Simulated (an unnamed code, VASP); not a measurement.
**One calculation of AlAs, two programs**

```
Al As
1.0
     0.00000    2.79215    2.79215
     2.79215    0.00000    2.79215
     2.79215    2.79215    0.00000
Al As
1 1
Direct
  0.00000 0.00000 0.00000
  0.75000 0.75000 0.75000
```

Change from the starting cell: volume scaled by 0.96.

Alike in both runs: task single point; functional PBEsol; k mesh 10 × 10 × 10; occupations fermi-dirac, width 0.05 eV; no spin polarisation.

```csv
,VASP,unnamed code
version,VASP 6.6.1,unnamed code
potentials or method,"VASP PAW PBE potentials, release 64 (Al, As), cutoff 500 eV","all-electron LAPW, scalar-relativistic"
```

|  | VASP | unnamed code | unnamed code less VASP |
| --- | --- | --- | --- |
| pressure (GPa) | 4.2 | 3.8 | -0.37 |

VASP's potentials were made for PBE, not for PBEsol. The unnamed code ran all-electron here, and VASP with PAW potentials.

Time and hardware:

|  | VASP | unnamed code |
| --- | --- | --- |
| wall time | not given | 23 s |
| run on | 1 core | 1 thread |
| processor | Intel Xeon 6975P-C (Granite Rapids) | Arm Neoverse V1 |
| launch command | `mpirun -np 1 vasp_std > vasp.out` | `dft run input.yaml --threads 1 --pin off --max-ram 3072MiB --backend cpu --events-out ev --progress --plain --runs-dir out` |

Each run was timed once on a host shared with other jobs, which can slow it. A time includes anything else that the run computed. The unnamed code was a development build.
